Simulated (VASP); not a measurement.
# CsPbCl3 (Pm-3m) in VASP: a series of runs

The runs below take CsPbCl3 through single point, with PBEsol.

Program: VASP 6.6.1. These are calculated values, not measurements. Logs are shortened: lines on timing, memory, paths and dates and some standing lists are left out, and cuts for length are marked.

**1. The cell of the first run**

Symmetry: Pm-3m, No. 221, cubic system. The conventional cell has a = 6.000 Å, b = 6.000 Å, c = 6.000 Å, α = 90.00°, β = 90.00°, γ = 90.00°. Cs (site symmetry m-3m) has 12 Cl at 4.24 Å and 8 Pb at 5.20 Å within 5.6 Å. Pb (site symmetry m-3m) has 6 Cl at 3.00 Å within 3.9 Å. Cl (site symmetry 4/mmm) has 2 Pb at 3.00 Å within 3.9 Å.

**2. Single point, PBEsol**

INCAR reads:

```
SYSTEM = CsPbCl3
  ALGO = Normal
  EDIFF = 1E-6
  ENCUT = 500
  GGA = PS
  GGA_COMPAT = .False.
  ISIF = 2
  ISMEAR = 0
  LASPH = .True.
  LCHARG = .False.
  LREAL = .False.
  LWAVE = .False.
  NBANDS = 30
  NELM = 120
  PREC = Accurate
  SIGMA = 0.05
```

KPOINTS reads:

```
k-points
0
Gamma
  4 4 4
  0 0 0
```

POSCAR reads:

```
CsPbCl3
1.0
    6.0000000000      0.0000000000      0.0000000000
    0.0000000000      6.0000000000      0.0000000000
    0.0000000000      0.0000000000      6.0000000000
Cs Pb Cl
1 1 3
Direct
    0.0000000000      0.0000000000      0.0000000000
    0.5000000000      0.5000000000      0.5000000000
    0.5000000000      0.5000000000      0.0000000000
    0.5000000000      0.0000000000      0.5000000000
    0.0000000000      0.5000000000      0.5000000000
```

Potentials or basis: VASP PAW PBE potentials, release 64 (Cs_sv, Pb_d, Cl).

The run is started by

```console
$ cat potpaw_PBE.64/Cs_sv/POTCAR potpaw_PBE.64/Pb_d/POTCAR potpaw_PBE.64/Cl/POTCAR > POTCAR
$ mpirun -np 1 vasp_std > vasp.out
```

OUTCAR:

```text
SYSTEM = CsPbCl3
   EDIFF = 1E-6
   ENCUT = 500
   GGA = PS
   ISIF = 2
   ISMEAR = 0
   LASPH = .True.
   LREAL = .False.
   NELM = 120
   PREC = Accurate

 ion  position               nearest neighbor table
   1  0.000  0.000  0.000-
   2  0.500  0.500  0.500-   3 3.00   4 3.00   5 3.00   3 3.00   4 3.00   5 3.00
   3  0.500  0.500  0.000-   2 3.00   2 3.00
   4  0.500  0.000  0.500-   2 3.00   2 3.00
   5  0.000  0.500  0.500-   2 3.00   2 3.00

  LATTYP: Found a simple cubic cell.
 ALAT       =     6.0000000000

  Lattice vectors:

 A1 = (   6.0000000000,   0.0000000000,   0.0000000000)
 A2 = (   0.0000000000,   6.0000000000,   0.0000000000)
 A3 = (   0.0000000000,   0.0000000000,   6.0000000000)

Analysis of symmetry for initial positions (statically):
=====================================================================
 Subroutine PRICEL returns:
 Original cell was already a primitive cell.

 Routine SETGRP: Setting up the symmetry group for a
 simple cubic supercell.

 Subroutine GETGRP returns: Found 48 space group operations
 (whereof 48 operations were pure point group operations)
 out of a pool of 48 trial point group operations.

The static configuration has the point symmetry O_h .

Analysis of symmetry for dynamics (positions and initial velocities):
=====================================================================
 Subroutine PRICEL returns:
 Original cell was already a primitive cell.

 Routine SETGRP: Setting up the symmetry group for a
 simple cubic supercell.

 Subroutine GETGRP returns: Found 48 space group operations
 (whereof 48 operations were pure point group operations)
 out of a pool of 48 trial point group operations.

The dynamic configuration has the point symmetry O_h .

 Subroutine INISYM returns: Found 48 space group operations
 (whereof 48 operations are pure point group operations),
 and found     1 'primitive' translations

----------------------------------------------------------------------------------------

                                     Primitive cell

  volume of cell :     216.0000

  direct lattice vectors                    reciprocal lattice vectors
     6.000000000  0.000000000  0.000000000     0.166666667  0.000000000  0.000000000
     0.000000000  6.000000000  0.000000000     0.000000000  0.166666667  0.000000000
     0.000000000  0.000000000  6.000000000     0.000000000  0.000000000  0.166666667

  length of vectors
     6.000000000  6.000000000  6.000000000     0.166666667  0.166666667  0.166666667

  position of ions in fractional coordinates (direct lattice)
     0.000000000  0.000000000  0.000000000
     0.500000000  0.500000000  0.500000000
     0.500000000  0.500000000  0.000000000
     0.500000000  0.000000000  0.500000000
     0.000000000  0.500000000  0.500000000

  ion indices of the primitive-cell ions
   primitive index   ion index
                 1           1
                 2           2
                 3           3
                 4           4
                 5           5

----------------------------------------------------------------------------------------

 KPOINTS: k-points

Automatic generation of k-mesh.
 Grid dimensions read from file:
 generate k-points for:    4    4    4

 Generating k-lattice:

  Cartesian coordinates                     Fractional coordinates (reciprocal lattice)
     0.041666667  0.000000000  0.000000000     0.250000000  0.000000000  0.000000000
     0.000000000  0.041666667  0.000000000     0.000000000  0.250000000  0.000000000
     0.000000000  0.000000000  0.041666667     0.000000000  0.000000000  0.250000000

  Length of vectors
     0.041666667  0.041666667  0.041666667

  Shift w.r.t. Gamma in fractional coordinates (k-lattice)
     0.000000000  0.000000000  0.000000000

 Subroutine IBZKPT returns following result:
 ===========================================

 Found     10 irreducible k-points:

 Following reciprocal coordinates:
            Coordinates               Weight
  0.000000  0.000000  0.000000      1.000000
  0.250000  0.000000  0.000000      6.000000
  0.500000  0.000000  0.000000      3.000000
  0.250000  0.250000  0.000000     12.000000
  0.500000  0.250000  0.000000     12.000000
  0.500000  0.500000  0.000000      3.000000
  0.250000  0.250000  0.250000      8.000000
  0.500000  0.250000  0.250000     12.000000
  0.500000  0.500000  0.250000      6.000000
  0.500000  0.500000  0.500000      1.000000
   k-points           NKPTS =     10   k-points in BZ     NKDIM =     10   number of bands    NBANDS=     30
   number of dos      NEDOS =    301   number of ions     NIONS =      5
   total plane-waves  NPLWV = 110592
   dimension x,y,z NGX =    48 NGY =   48 NGZ =   48
   dimension x,y,z NGXF=    96 NGYF=   96 NGZF=   96
   ions per type =               1   1   3
   NGX,Y,Z   is equivalent  to a cutoff of  13.30, 13.30, 13.30 a.u.
   NGXF,Y,Z  is equivalent  to a cutoff of  26.60, 26.60, 26.60 a.u.
 SYSTEM =  CsPbCl3
   PREC   = accura    normal or accurate (medium, high low for compatibility)
   ISTART =      0    job   : 0-new  1-cont  2-samecut
   ICHARG =      2    charge: 1-file 2-atom 10-const
   ISPIN  =      1    spin polarized calculation?
   LNONCOLLINEAR =      F non collinear calculations
   LSORBIT =      F    spin-orbit coupling
   LASPH  =      T    aspherical Exc in radial PAW
   ENCUT  =  500.0 eV  36.75 Ry    6.06 a.u.  10.94 10.94 10.94*2*pi/ulx,y,z
   NELM   =    120;   NELMIN=  2; NELMDL= -5     # of ELM steps
   EDIFF  = 0.1E-05   stopping-criterion for ELM
   LREAL  =      F    real-space projection
   EDIFFG = 0.1E-04   stopping-criterion for IOM
   NSW    =      0    number of steps for IOM
   IBRION =     -1    ionic relax: 0-MD 1-quasi-New 2-CG
   NFREE  =      0    steps in history (QN), initial steepest desc. (CG)
   ISIF   =      2    stress and relaxation
   ISYM   =      2    0-nonsym 1-usesym 2-fastsym
   POTIM  = 0.5000    time-step for ionic-motion
   TEBEG  =    0.0;   TEEND  =   0.0 temperature during run
   PSTRESS=    0.0 pullay stress
   NELECT =      44.0000    total number of electrons
   NUPDOWN=      -1.0000    fix difference up-down
   EMIN   =  10.00;   EMAX   =-10.00  energy-range for DOS
   EFERMI =   0.00;   METHOD = LEGACY
   ISMEAR =     0;   SIGMA  =   0.05  broadening in eV -4-tet -1-fermi 0-gaus
   EFERMI_NEDOS =   21; number of points for ismear=-14 and -15
   IALGO  =     38    algorithm
   IMIX   =      4    mixing-type and parameters
     AMIX     =   0.40;   BMIX     =  1.00
     AMIX_MAG =   1.60;   BMIX_MAG =  1.00
  volume/ion in A,a.u.               =      43.20       291.53
  Fermi-wavevector in a.u.,A,eV,Ry     =   0.963255  1.820287 12.624297  0.927860
  Thomas-Fermi vector in A             =   2.092784
   LORBIT       =      0    0 simple, 1 ext, 2 COOP (PROOUT), +10 PAW based schemes
   GGA     = PS    functional components
   LHFCALC =     F    Hartree Fock is set to
   AEXX    =    0.0000 exact exchange contribution
   IVDW    =     0    specifies the selected vdW correction
   LEPSILON=     F    determine dielectric tensor
   LRPA    =     F    only Hartree local field effects (RPA)
 non-spin polarized calculation
 Gauss-broadening in eV      SIGMA  =   0.05
  energy-cutoff  :      500.00
  volume of cell :      216.00
 maximum number of plane-waves:      5520
 NGX is ok and might be reduce to    48
   NGX = 21   NGY = 21   NGZ = 21

 number of electron      43.9999997 magnetization

 Free energy of the ion-electron system (eV)
  ---------------------------------------------------
  ext. energy  EPLUGINS =         0.00000000
  ---------------------------------------------------
  free energy    TOTEN  =       -17.92498722 eV

  energy without entropy =      -17.92498722  energy(sigma->0) =      -17.92498722

 E-fermi :  -0.2788     XC(G=0):  -7.1224

 val. band max:       -0.5226930308   @ k =   0.5000   0.5000   0.5000
 cond. band min:       1.9354027810   @ k =   0.5000   0.5000   0.5000
 fundamental gap:      2.4580958118
 Fermi energy:        -0.2788204521

 k-point     1 :       0.0000    0.0000    0.0000
  band No.  band energies     occupation
      1     -21.0594      2.00000
      2     -16.6448      2.00000
      3     -16.6448      2.00000
      4     -16.5824      2.00000
      5     -16.5824      2.00000
      6     -16.5824      2.00000
[... 22 lines left out ...]
     29       5.7081      0.00000
     30       5.7081      0.00000

 k-point     2 :       0.2500    0.0000    0.0000
  band No.  band energies     occupation
      1     -21.0591      2.00000
      2     -16.6448      2.00000
      3     -16.6300      2.00000
      4     -16.5827      2.00000
      5     -16.5827      2.00000
      6     -16.5825      2.00000
[... 22 lines left out ...]
     29       5.8771      0.00000
     30       6.1944      0.00000

 k-point     3 :       0.5000    0.0000    0.0000
  band No.  band energies     occupation
      1     -21.0588      2.00000
      2     -16.6447      2.00000
      3     -16.6150      2.00000
      4     -16.5829      2.00000
      5     -16.5829      2.00000
      6     -16.5825      2.00000
[... 22 lines left out ...]
     29       6.1358      0.00000
     30       6.8107      0.00000

 k-point     4 :       0.2500    0.2500    0.0000
  band No.  band energies     occupation
      1     -21.0588      2.00000
      2     -16.6374      2.00000
      3     -16.6223      2.00000
      4     -16.5829      2.00000
      5     -16.5827      2.00000
      6     -16.5826      2.00000
[... 154 lines left out ...]
     29       6.2303      0.00000
     30       6.2845      0.00000

 k-point     9 :       0.5000    0.5000    0.2500
  band No.  band energies     occupation
      1     -21.0581      2.00000
      2     -16.6146      2.00000
      3     -16.5988      2.00000
      4     -16.5833      2.00000
      5     -16.5831      2.00000
      6     -16.5831      2.00000
[... 22 lines left out ...]
     29       6.0379      0.00000
     30       6.4461      0.00000

 k-point    10 :       0.5000    0.5000    0.5000
  band No.  band energies     occupation
      1     -21.0578      2.00000
      2     -16.5988      2.00000
      3     -16.5988      2.00000
      4     -16.5833      2.00000
      5     -16.5833      2.00000
      6     -16.5833      2.00000
[... 22 lines left out ...]
     29       5.8528      0.00000
     30       6.9381      0.00000

------------------------ aborting loop because EDIFF is reached ----------------------------------------

  FORCE on cell =-STRESS in cart. coord.  units (eV):
  Direction    XX          YY          ZZ          XY          YZ          ZX
  --------------------------------------------------------------------------------------
  -------------------------------------------------------------------------------------
  Total       -4.1720225     -4.1720225     -4.1720225      0.0000000     -0.0000000      0.0000000
  in kB      -30.9459254    -30.9459254    -30.9459254      0.0000000     -0.0000000      0.0000000
  external PRESSURE =     -30.9459254 kB  Pullay stress =       0.0000000 kB

 VOLUME and BASIS-vectors are now :
 -----------------------------------------------------------------------------
  energy-cutoff  :      500.00
  volume of cell :      216.00
      direct lattice vectors                 reciprocal lattice vectors
     6.000000000  0.000000000  0.000000000     0.166666667  0.000000000  0.000000000
     0.000000000  6.000000000  0.000000000     0.000000000  0.166666667  0.000000000
     0.000000000  0.000000000  6.000000000     0.000000000  0.000000000  0.166666667

 POSITION                                       TOTAL-FORCE (eV/Angst)
 -----------------------------------------------------------------------------------
      0.00000      0.00000      0.00000         0.000000      0.000000      0.000000
      3.00000      3.00000      3.00000         0.000000      0.000000      0.000000
      3.00000      3.00000      0.00000         0.000000      0.000000      0.000000
      3.00000      0.00000      3.00000         0.000000      0.000000      0.000000
      0.00000      3.00000      3.00000         0.000000      0.000000      0.000000
 -----------------------------------------------------------------------------------
    total drift:                                0.000000     -0.000000     -0.000000

  FREE ENERGIE OF THE ION-ELECTRON SYSTEM (eV)
  ---------------------------------------------------
  free  energy   TOTEN  =       -17.9249872223 eV

  energy  without entropy=      -17.9249872223  energy(sigma->0) =      -17.92498722
```

It took 60 s on 1 thread of Intel Xeon 8481C, shared host; peak memory 0.34 GiB.

What came out:

```
Free energy            : -17.9250 eV
Pressure               : -3.1 GPa
Band gap on the k mesh : 2.46 eV
```

Levels at points of the mesh, in eV from the valence-band top:
```csv
k point,band 19,band 20,band 21,band 22,band 23,band 24,band 25,band 26
"(0.00, 0.00, 0.00)",-1.26,-1.22,-1.22,-1.22,4.11,5.44,5.44,5.63
"(0.50, 0.00, 0.00)",-1.32,-1.27,-1.27,-0.99,3.16,5.24,5.24,5.37
"(0.50, 0.50, 0.00)",-1.39,-1.39,-0.97,-0.48,2.84,2.84,4.96,6.15
"(0.50, 0.50, 0.50)",-0.96,-0.96,-0.96,0.00,2.46,2.46,2.46,5.83
```

Caveat: the cell stands under tension; the PAW data sets were made with another functional, which shifts forces and pressure a little; spin-orbit coupling is left out, which moves the levels of the heavy elements.

(Continued in part 2 of 2.)
